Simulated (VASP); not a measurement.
Here is a VASP 6.6.1 calculation.

File POSCAR:

```
MnSb
1.0
    0.0000000000      2.7950160000      2.7950160000
    2.7950160000      0.0000000000      2.7950160000
    2.7950160000      2.7950160000      0.0000000000
Sb Mn
1 1
Direct
    0.5000000000      0.5000000000      0.5000000000
    0.0000000000      0.0000000000      0.0000000000
```

INCAR.step1

```
PREC = Accurate ; ENCUT = 600
ISMEAR = -1 ; SIGMA = 0.05
LREAL = False ; LASPH = True
NELM = 150 ; ISPIN = 2
MAGMOM = 0 4 ; LMAXMIX = 4
LDAU = True ; LDAUTYPE = 2
LDAUL = -1 2 ; LDAUU = 0 4
LDAUJ = 0 0 ; GGA = PE
ALGO = Normal ; EDIFF = 1E-4
LWAVE = True ; LCHARG = False
```

INCAR.step2

```
PREC = Accurate ; ENCUT = 600
EDIFF = 1E-6 ; ISMEAR = -1
SIGMA = 0.05 ; LREAL = False
LASPH = True ; NELM = 150
ALGO = Normal ; ISIF = 3
LWAVE = False ; LCHARG = False
ISPIN = 2 ; MAGMOM = 0 4
LORBIT = 11 ; LMAXMIX = 4
LDAU = True ; LDAUTYPE = 2
LDAUL = -1 2 ; LDAUU = 0 4
LDAUJ = 0 0 ; LDAUPRINT = 1
METAGGA = R2SCAN ; LMIXTAU = True
IBRION = 2 ; NSW = 60
EDIFFG = -0.01 ; ISTART = 1
```

File KPOINTS:

```
regular mesh
0
Gamma
  8 8 8
```

Potentials or basis: VASP PAW PBE potentials, release 64 (Sb, Mn_pv).

Run with:

```sh
$ cat potpaw_PBE.64/Sb/POTCAR potpaw_PBE.64/Mn_pv/POTCAR > POTCAR
$ cp INCAR.step1 INCAR
$ mpirun -np 1 vasp_std > vasp.out
$ cp INCAR.step2 INCAR
$ mpirun -np 1 vasp_std > vasp.out
```

Task: Estimate the space group after relaxing (to 0.1 Å).

Result: Fm-3m (No. 225).

Task: Estimate the net moment.

Result: 4.14 μB per cell.

Task: Estimate the relaxed volume.

Result: 24.42 Å³/atom.

Task: What does it give for the relaxed cell?

Result: a = 4.103 Å, b = 4.103 Å, c = 4.103 Å, α = 60.00°, β = 60.00°, γ = 60.00°.

Final structure:
```
Sb Mn
1.0
     0.00000    2.90108    2.90108
     2.90108    0.00000    2.90108
     2.90108    2.90108    0.00000
Sb Mn
1 1
Direct
  0.50000 0.50000 0.50000
  0.00000 0.00000 0.00000
```

Caveat: the PAW data sets were made with another functional, which shifts forces and pressure a little; a cell with one magnetic atom can't hold antiferromagnetic order, which such compounds often take; the U is typed as a test and isn't derived for this compound. The state reached can hang on the start; a lower one may exist.

The r2SCAN+U cell relaxation behind this (2 atoms in its input) took 3.3 min of wall time on one MPI rank of Intel Xeon 6975P-C (Granite Rapids). The host was shared with other jobs, which can slow a run.
